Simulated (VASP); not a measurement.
# LiSiC (Cmcm) in VASP: further runs, part 2 of 2

VASP 6.6.1. Earlier steps stand in the parts before.

## 3. Single point, PBE

This run uses another cell than the first one, of 10.51 Å³/atom.

INCAR

```
PREC = Accurate ; ENCUT = 520
EDIFF = 1E-6 ; ISMEAR = 0
SIGMA = 0.1 ; LREAL = F
LASPH = T ; NELM = 100
ALGO = Normal ; ISIF = 2
LWAVE = F ; LCHARG = F
GGA = PE ; NBANDS = 20
```

KPOINTS

```
regular mesh
0
Gamma
  6 6 4
```

POSCAR

```
LiSiC
1.0
    1.4400192473     -4.4289152964      0.0000000000
    1.4400192473      4.4289152964      0.0000000000
    0.0000000000      0.0000000000      4.9446692445
Li Si C
2 2 2
Direct
    0.7303817799      0.2696182201      0.7500000000
    0.2696182201      0.7303817799      0.2500000000
    0.0000000000      0.0000000000      0.5000000000
    0.0000000000      0.0000000000      0.0000000000
    0.4221061839      0.5778938161      0.7500000000
    0.5778938161      0.4221061839      0.2500000000
```

Potentials or basis: VASP PAW PBE potentials, release 64 (Li_sv, Si, C).

Launch:

```
$ cat potpaw_PBE.64/Li_sv/POTCAR potpaw_PBE.64/Si/POTCAR potpaw_PBE.64/C/POTCAR > POTCAR
$ mpirun -np 1 vasp_std > vasp.out
```

OUTCAR:

```text
PREC = Accurate
   ENCUT = 520
   EDIFF = 1E-6
   ISMEAR = 0
   LREAL = F
   LASPH = T
   NELM = 100
   ISIF = 2
   GGA = PE

 ion  position               nearest neighbor table
   1  0.730  0.270  0.750-   5 2.23   5 2.23   4 2.69   3 2.69   4 2.79   3 2.79   3 2.79   4 2.79

   2  0.270  0.730  0.250-   6 2.23   6 2.23   4 2.69   3 2.69   3 2.79   3 2.79   4 2.79   4 2.79

   3  0.000  0.000  0.500-   6 2.02   5 2.02   6 2.02   5 2.02   4 2.47   4 2.47   1 2.69   2 2.69
                             1 2.79   2 2.79   2 2.79   1 2.79
   4  0.000  0.000  0.000-   6 2.02   5 2.02   6 2.02   5 2.02   3 2.47   3 2.47   1 2.69   2 2.69
                             1 2.79   2 2.79   2 2.79   1 2.79
   5  0.422  0.578  0.750-   3 2.02   4 2.02   3 2.02   4 2.02   1 2.23   1 2.23
   6  0.578  0.422  0.250-   3 2.02   4 2.02   3 2.02   4 2.02   2 2.23   2 2.23

  LATTYP: Found a base centered orthorhombic cell.
 ALAT       =     2.8800384946
 B/A-ratio  =     3.0755945135
 C/A-ratio  =     1.7168760952

  Lattice vectors:

 A1 = (   1.4400192473,  -4.4289152964,   0.0000000000)
 A2 = (   1.4400192473,   4.4289152964,   0.0000000000)
 A3 = (   0.0000000000,   0.0000000000,   4.9446692445)

Analysis of symmetry for initial positions (statically):
=====================================================================
 Subroutine PRICEL returns:
 Original cell was already a primitive cell.

 Routine SETGRP: Setting up the symmetry group for a
 base centered orthorhombic supercell.

 Subroutine GETGRP returns: Found  8 space group operations
 (whereof  4 operations were pure point group operations)
 out of a pool of  8 trial point group operations.

The static configuration has the point symmetry C_2h.
 The point group associated with its full space group is D_2h.

Analysis of symmetry for dynamics (positions and initial velocities):
=====================================================================
 Subroutine PRICEL returns:
 Original cell was already a primitive cell.

 Routine SETGRP: Setting up the symmetry group for a
[... 132 lines left out ...]
   IALGO  =     38    algorithm
   IMIX   =      4    mixing-type and parameters
     AMIX     =   0.40;   BMIX     =  1.00
     AMIX_MAG =   1.60;   BMIX_MAG =  1.00
  volume/ion in A,a.u.               =      10.51        70.94
  Fermi-wavevector in a.u.,A,eV,Ry     =   1.152404  2.177728 18.069013  1.328035
  Thomas-Fermi vector in A             =   2.289055
   LORBIT       =      0    0 simple, 1 ext, 2 COOP (PROOUT), +10 PAW based schemes
   GGA     = PE    functional components
   LHFCALC =     F    Hartree Fock is set to
   AEXX    =    0.0000 exact exchange contribution
   IVDW    =     0    specifies the selected vdW correction
   LEPSILON=     F    determine dielectric tensor
   LRPA    =     F    only Hartree local field effects (RPA)
 non-spin polarized calculation
 Gauss-broadening in eV      SIGMA  =   0.10
  energy-cutoff  :      520.00
  volume of cell :       63.07
 maximum number of plane-waves:      1735
 NGX is ok and might be reduce to    36
   NGX = 17   NGY = 17   NGZ = 19

 number of electron      22.0000005 magnetization

 Free energy of the ion-electron system (eV)
  ---------------------------------------------------
  ext. energy  EPLUGINS =         0.00000000
  ---------------------------------------------------
  free energy    TOTEN  =       -30.56725597 eV

  energy without entropy =      -30.56164404  energy(sigma->0) =      -30.56445001

 E-fermi :   7.2321     XC(G=0): -10.5408

 val. band max:        7.1881358130   @ k =   0.5000   0.1667   0.5000
 cond. band min:       7.3268605749   @ k =   0.0000   0.0000   0.2500
 fundamental gap:      0.1387247619
 Fermi energy:         7.2321490753

 k-point     1 :       0.0000    0.0000    0.0000
  band No.  band energies     occupation
      1     -38.9382      2.00000
      2     -38.9128      2.00000
      3      -8.5368      2.00000
      4      -4.9426      2.00000
      5      -2.0136      2.00000
      6       1.2706      2.00000
[... 541 lines left out ...]
     19      15.2130      0.00000
     20      15.4463      0.00000

 [... further k-points ...]
[... 5 lines left out ...]
  --------------------------------------------------------------------------------------
  -------------------------------------------------------------------------------------
  Total        0.0190710      0.0369266     -0.1512271      0.0000000      0.0000000      0.0000000
  in kB        0.4844536      0.9380308     -3.8415581      0.0000000      0.0000000      0.0000000
  external PRESSURE =      -0.8063579 kB  Pullay stress =       0.0000000 kB

 VOLUME and BASIS-vectors are now :
 -----------------------------------------------------------------------------
  energy-cutoff  :      520.00
  volume of cell :       63.07
      direct lattice vectors                 reciprocal lattice vectors
     1.440019247 -4.428915296  0.000000000     0.347217581 -0.112894460  0.000000000
     1.440019247  4.428915296  0.000000000     0.347217581  0.112894460  0.000000000
     0.000000000  0.000000000  4.944669245     0.000000000  0.000000000  0.202237996

 POSITION                                       TOTAL-FORCE (eV/Angst)
 -----------------------------------------------------------------------------------
      1.44002     -2.04068      3.70850        -0.000000      0.004318     -0.000000
      1.44002      2.04068      1.23617        -0.000000     -0.004318      0.000000
      0.00000      0.00000      2.47233         0.000000      0.000000      0.000000
      0.00000      0.00000      0.00000        -0.000000      0.000000      0.000000
      1.44002      0.68997      3.70850        -0.000000     -0.013697      0.000000
      1.44002     -0.68997      1.23617        -0.000000      0.013697      0.000000
 -----------------------------------------------------------------------------------
    total drift:                                0.000000     -0.000000      0.000000

  FREE ENERGIE OF THE ION-ELECTRON SYSTEM (eV)
  ---------------------------------------------------
  free  energy   TOTEN  =       -30.5672559749 eV

  energy  without entropy=      -30.5616440442  energy(sigma->0) =      -30.56445001
```

Run time: 36 s. Hardware: 1 thread of Intel Xeon 6975P-C (Granite Rapids), shared host; peak memory 0.22 GiB.

Results:

- Free energy: -30.5673 eV
- Largest force: 0.014 eV/Å
- Band gap on the k mesh: zero (bands 11 and 12 overlap by 3.04 eV)

Forces in eV/Å, atoms in the order of the input:
```
Li   0.000  0.004  0.000
Li   0.000 -0.004  0.000
Si   0.000  0.000  0.000
Si   0.000  0.000  0.000
C    0.000 -0.014  0.000
C    0.000  0.014  0.000
```

Levels at points of the mesh, in eV from the Fermi level:
| k point | band 9 | band 10 | band 11 | band 12 | band 13 | band 14 |
| --- | --- | --- | --- | --- | --- | --- |
| (0.00, 0.00, 0.00) | -2.56 | -0.94 | -0.92 | 1.31 | 2.44 | 3.57 |
| (0.50, 0.00, 0.00) | -3.00 | -2.96 | -1.37 | -1.03 | 1.43 | 1.82 |
| (0.50, 0.50, 0.00) | -2.68 | -0.89 | 0.79 | 2.96 | 3.01 | 4.72 |
| (0.00, 0.00, 0.50) | -1.84 | -1.84 | -0.32 | -0.32 | 2.93 | 2.93 |
| (0.50, 0.00, 0.50) | -2.56 | -2.56 | -0.77 | -0.77 | 2.35 | 2.35 |
| (0.50, 0.50, 0.50) | -1.92 | -1.92 | 1.45 | 1.45 | 2.32 | 2.32 |

Caveat: the k points lie up to 0.38 Å⁻¹ apart, too coarse for converged energies and pressures of a metal; the cutoff is under 1.25 times the usual one of these potentials, so pressure, stress and relaxed cells hold a basis-set (Pulay) error.

## 4. Relaxation of cell and atoms, PBE

INCAR

```
PREC     = Accurate       # precision mode
ENCUT    = 600            # plane-wave cutoff, eV
EDIFF    = 1E-6           # SCF threshold, eV
ISMEAR   = 0              # smearing method
SIGMA    = 0.1            # smearing width, eV
LREAL    = F              # projectors in reciprocal space
LASPH    = T              # aspherical terms in the spheres
NELM     = 100            # most SCF steps
ALGO     = Normal         # electronic algorithm
ISIF     = 3              # what is computed and relaxed
LWAVE    = F              # write WAVECAR
LCHARG   = F              # write CHGCAR
GGA      = PE             # functional
IBRION   = 2              # ionic algorithm
NSW      = 90             # ionic steps
EDIFFG   = -0.04          # ionic threshold
```

KPOINTS is that of step 3.

POSCAR

```
LiSiC
1.0
    1.7647918700     -4.5693697700      0.0000000000
    1.7647918700      4.5693697700      0.0000000000
    0.0000000000      0.0000000000      5.0476901300
Li Si C
2 2 2
Direct
    0.6946472700      0.3053527300      0.7500000000
    0.3053527300      0.6946472700      0.2500000000
    0.0000000000      0.0000000000      0.5000000000
    0.0000000000      0.0000000000      0.0000000000
    0.4004081500      0.5995918500      0.7500000000
    0.5995918500      0.4004081500      0.2500000000
```

Potentials or basis: VASP PAW PBE potentials, release 64 (Li_sv, Si, C).

Launch:

```
$ cat potpaw_PBE.64/Li_sv/POTCAR potpaw_PBE.64/Si/POTCAR potpaw_PBE.64/C/POTCAR > POTCAR
$ mpirun -np 1 vasp_std > vasp.out
```

OUTCAR:

```text
PREC = Accurate
   ENCUT = 600
   EDIFF = 1E-6
   ISMEAR = 0
   LREAL = F
   LASPH = T
   NELM = 100
   ISIF = 3
   GGA = PE
   IBRION = 2
   NSW = 90
   EDIFFG = -0.04

 ion  position               nearest neighbor table
   1  0.695  0.305  0.750-   3 2.81   4 2.81   3 2.81   4 2.81
   2  0.305  0.695  0.250-   3 2.81   4 2.81   3 2.81   4 2.81
   3  0.000  0.000  0.500-   6 2.35   5 2.35   6 2.35   5 2.35   4 2.52   4 2.52   1 2.81   2 2.81
                             2 2.81   1 2.81
   4  0.000  0.000  0.000-   6 2.35   5 2.35   6 2.35   5 2.35   3 2.52   3 2.52   1 2.81   2 2.81
                             2 2.81   1 2.81
   5  0.400  0.600  0.750-   3 2.35   4 2.35   3 2.35   4 2.35
   6  0.600  0.400  0.250-   3 2.35   4 2.35   3 2.35   4 2.35

  LATTYP: Found a base centered orthorhombic cell.
 ALAT       =     3.5295837400
 B/A-ratio  =     2.5891833749
[... 755 lines left out ...]

 number of electron      22.0000003 magnetization

------------------------ aborting loop because EDIFF is reached ----------------------------------------
[... 75 lines left out ...]
--------------------------------------- Ionic step       11  -------------------------------------------

 number of electron      22.0000004 magnetization

 Free energy of the ion-electron system (eV)
  ---------------------------------------------------
  ext. energy  EPLUGINS =         0.00000000
  ---------------------------------------------------
  free energy    TOTEN  =       -30.58707201 eV

  energy without entropy =      -30.58158455  energy(sigma->0) =      -30.58432828

 E-fermi :   7.2871     XC(G=0): -10.5645

 val. band max:        7.2456746952   @ k =   0.5000   0.1667   0.5000
 cond. band min:       7.3830859978   @ k =   0.0000   0.0000   0.2500
 fundamental gap:      0.1374113026
 Fermi energy:         7.2870830211

 k-point     1 :       0.0000    0.0000    0.0000
  band No.  band energies     occupation
      1     -38.8762      2.00000
      2     -38.8510      2.00000
      3      -8.5181      2.00000
      4      -4.9116      2.00000
      5      -1.9970      2.00000
      6       1.3074      2.00000
      7       3.1274      2.00000
      8       4.4709      2.00000
      9       4.7121      2.00000
     10       6.3350      2.00000
     11       6.3812      2.00000
     12       8.6029      0.00000
     13       9.7329      0.00000
     14      10.8740      0.00000
[... 448 lines left out ...]
  FREE ENERGIE OF THE ION-ELECTRON SYSTEM (eV)
  ---------------------------------------------------
  free  energy   TOTEN  =       -30.5870720125 eV

  energy  without entropy=      -30.5815845457  energy(sigma->0) =      -30.58432828

 reached required accuracy - stopping structural energy minimisation
```

OSZICAR:

```text
N       E                     dE             d eps       ncg     rms          rms(c)
DAV:   1     0.857311572523E+02    0.85731E+02   -0.10554E+04  1170   0.152E+03
DAV:   2    -0.169818464733E+02   -0.10271E+03   -0.10106E+03  1478   0.279E+02
DAV:   3    -0.282643920518E+02   -0.11283E+02   -0.11147E+02  2172   0.640E+01
DAV:   4    -0.287876508005E+02   -0.52326E+00   -0.52258E+00  1611   0.167E+01
[... 89 lines left out ...]
DAV:   2    -0.305871114098E+02   -0.10712E-02   -0.11879E-02  1513   0.974E-01    0.991E-02
DAV:   3    -0.305870849502E+02    0.26460E-04   -0.68666E-04  1558   0.168E-01    0.160E-02
DAV:   4    -0.305870746296E+02    0.10321E-04   -0.77315E-05  1545   0.569E-02    0.972E-03
DAV:   5    -0.305870722655E+02    0.23642E-05   -0.10587E-05  1720   0.191E-02    0.244E-03
DAV:   6    -0.305870720125E+02    0.25296E-06   -0.82433E-07   851   0.654E-03
  11 F= -.30587072E+02 E0= -.30584328E+02  d E =-.353587E-02
```

CONTCAR:

```text
LiSiC
   1.00000000000000
     1.4387253317089423   -4.4116740081216594   -0.0000000000000000
     1.4387253317089423    4.4116740081216594    0.0000000000000000
     0.0000000000000000   -0.0000000000000000    4.9430625200410887
  Li              Si              C
     2     2     2
Direct
     0.7292192520971764    0.2707807479028236    0.7500000000000000
     0.2707807479028236    0.7292192520971764    0.2500000000000000
     0.0000000000000000    0.0000000000000000    0.5000000000000000
     0.0000000000000000    0.0000000000000000    0.0000000000000000
     0.4221291387866880    0.5778708612133120    0.7500000000000000
     0.5778708612133120    0.4221291387866880    0.2500000000000000

  0.00000000E+00  0.00000000E+00  0.00000000E+00
  0.00000000E+00  0.00000000E+00  0.00000000E+00
  0.00000000E+00  0.00000000E+00  0.00000000E+00
  0.00000000E+00  0.00000000E+00  0.00000000E+00
  0.00000000E+00  0.00000000E+00  0.00000000E+00
  0.00000000E+00  0.00000000E+00  0.00000000E+00
```

Wall time 4.1 min (1 thread of Intel Xeon 6975P-C (Granite Rapids), shared host); peak memory 0.28 GiB.

What came out:

```yaml
Free_energy: -30.5871 eV
Relaxed_volume: 10.46 Å³/atom
Relaxed_cell: a = 4.640 Å, b = 4.640 Å, c = 4.943 Å, α = 90.00°, β = 90.00°, γ = 143.88°
Space_group_after_relaxing_to_0.1_Å: Cmcm (No. 63)
Energy_gained_by_relaxing: 483.6 meV/atom
Ionic_steps: 11
Pressure_after_relaxing: 0.2 GPa
Largest_force_after_relaxing: 0.022 eV/Å
Band_gap_on_the_k_mesh: zero (bands 11 and 12 overlap by 3.08 eV)
```

Forces in eV/Å, atoms in the order of the input:
```
Li   0.000 -0.022  0.000
Li   0.000  0.022  0.000
Si   0.000  0.000  0.000
Si   0.000  0.000  0.000
C    0.000  0.007  0.000
C    0.000 -0.007  0.000
```

The path:
| step | energy change (eV) | largest force (eV/Å) | pressure (GPa) | volume (Å³) |
| --- | --- | --- | --- | --- |
| 1 | 0.0000 | 0.8857 | -17.56 | 81.41 |
| 2 | -2.3865 | 0.7560 | -6.98 | 64.84 |
| 3 | -2.5535 | 0.8914 | -0.53 | 61.40 |
| 4 | -2.5571 | 0.9207 | 1.14 | 60.70 |
| 5 | -2.6727 | 0.7581 | 1.95 | 60.59 |
| 6 | -2.8237 | 0.4270 | 5.16 | 60.26 |
| 7 | -2.8891 | 0.1743 | -0.73 | 62.91 |
| 8 | -2.8891 | 0.1742 | -0.72 | 62.92 |
| 9 | -2.8946 | 0.1328 | -0.39 | 62.85 |
| 10 | -2.8979 | 0.0724 | 0.14 | 62.74 |
| 11 | -2.9014 | 0.0222 | 0.22 | 62.75 |

Final structure:
```
Li Si C
1.0
     1.43873   -4.41167    0.00000
     1.43873    4.41167    0.00000
     0.00000    0.00000    4.94306
Li Si C
2 2 2
Direct
  0.72922 0.27078 0.75000
  0.27078 0.72922 0.25000
  0.00000 0.00000 0.50000
  0.00000 0.00000 0.00000
  0.42213 0.57787 0.75000
  0.57787 0.42213 0.25000
```

Caveat: the cutoff is under 1.25 times the usual one of these potentials, so pressure, stress and relaxed cells hold a basis-set (Pulay) error; the volume moved by over 15 % at a fixed basis, so the end points are rough.

## 5. Overview

| task | cell | cutoff (eV) | gap on the mesh (eV) | largest force (eV/Å) |
| --- | --- | --- | --- | --- |
| single point | a = 4.898, b = 4.898, c = 5.048 Å, angles 90.0, 90.0, 137.8°, 6 atoms, atomic positions A | 520 | none | 0.89 |
| single point | a = 4.657, b = 4.657, c = 4.945 Å, angles 90.0, 90.0, 144.0°, 6 atoms, atomic positions B | 520 | none | 0.01 |
| relaxation of cell and atoms | relaxed from a = 4.898, b = 4.898, c = 5.048 Å, angles 90.0, 90.0, 137.8°, 6 atoms, atomic positions A | 600 | none | 0.02 |

Alike in all rows: level PBE; potentials or basis VASP PAW PBE potentials, release 64 (Li_sv, Si, C); no spin polarisation; k mesh 6 × 6 × 4; smearing gaussian 0.1 eV.

Caveats: some runs use coarse meshes; the cutoff is under 1.25 times the usual one of these potentials, so pressure, stress and relaxed cells hold a basis-set (Pulay) error; the volume moved by over 15 % at a fixed basis, so the end points are rough (at least some runs).

Absolute energies hang on the potentials; compare differences alone.
